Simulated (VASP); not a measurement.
Wanted: the native input for a VASP 6.6.1 run.

```yaml
Task: relaxation of the atoms
Functional: PBE
Potentials_or_basis: VASP PAW PBE potentials, release 64 (Zr_sv, Si, O)
Cutoff: 520 eV
k_mesh: 2 × 2 × 2, shifted
Occupations: gaussian, width 0.02 eV
Spin: no spin polarisation
Dipole_correction: no
Further_INCAR_settings: LREAL = Auto; ALGO = Normal; EDIFF = 1e-06; IBRION = 2; EDIFFG = -0.03; NSW = 60
```

The structure of ZrSi7O16 (a cell with a defect) lies in POSCAR:

```
ZrSi7O16
1.0
    5.0262964608     -5.0262964608      0.0000000000
   -5.0262964608     -5.0262964608      0.0000000000
    0.0000000000      0.0000000000     -7.3717295607
Zr Si O
1 7 16
Direct
    0.5000000000      0.5000000000      0.0000000000
    0.0000000000      0.5000000000      0.5000000000
    0.0000000000      1.0000000000      1.0000000000
    0.5000000000      1.0000000000      0.5000000000
    0.7500000000      0.2500000000      0.2500000000
    0.2500000000      0.2500000000      0.7500000000
    0.2500000000      0.7500000000      0.2500000000
    0.7500000000      0.7500000000      0.7500000000
    0.9212397464      0.3287602536      0.3750000000
    0.4212397464      0.3287602536      0.8750000000
    0.4212397464      0.8287602536      0.3750000000
    0.9212397464      0.8287602536      0.8750000000
    0.8287602536      0.0787602536      0.1250000000
    0.3287602536      0.0787602536      0.6250000000
    0.3287602536      0.5787602536      0.1250000000
    0.8287602536      0.5787602536      0.6250000000
    0.6712397464      0.4212397464      0.1250000000
    0.1712397464      0.4212397464      0.6250000000
    0.1712397464      0.9212397464      0.1250000000
    0.6712397464      0.9212397464      0.6250000000
    0.5787602536      0.1712397464      0.3750000000
    0.0787602536      0.1712397464      0.8750000000
    0.0787602536      0.6712397464      0.3750000000
    0.5787602536      0.6712397464      0.8750000000
```

One way to write it, as run:

INCAR

```
SYSTEM = ZrSi7O16
PREC = Accurate ; ENCUT = 520
EDIFF = 1E-6 ; ISMEAR = 0
SIGMA = 0.02 ; LREAL = Auto
LASPH = .TRUE. ; NELM = 80
ALGO = Normal ; ISIF = 2
LWAVE = .FALSE. ; LCHARG = .FALSE.
GGA = PE ; IBRION = 2
NSW = 60 ; EDIFFG = -0.03
KPAR = 2
```

KPOINTS

```
Automatic mesh
0
Gamma
  2 2 2
  0.5 0.5 0.5
```

Potentials or basis: VASP PAW PBE potentials, release 64 (Zr_sv, Si, O).

Run with:

```bash
$ cat potpaw_PBE.64/Zr_sv/POTCAR potpaw_PBE.64/Si/POTCAR potpaw_PBE.64/O/POTCAR > POTCAR
$ mpirun -np 2 vasp_std > vasp.out
```

It gave:

| Quantity | Value |
| --- | --- |
| Pressure after relaxing | 2.0 GPa |
| Largest force after relaxing | 0.025 eV/Å |

It took 27 min on 2 MPI ranks on Intel(R) Xeon(R) Platinum 8259CL CPU @ 2.50GHz (Skylake/Cascade Lake) (shared host), peak memory 0.44 GiB a rank.
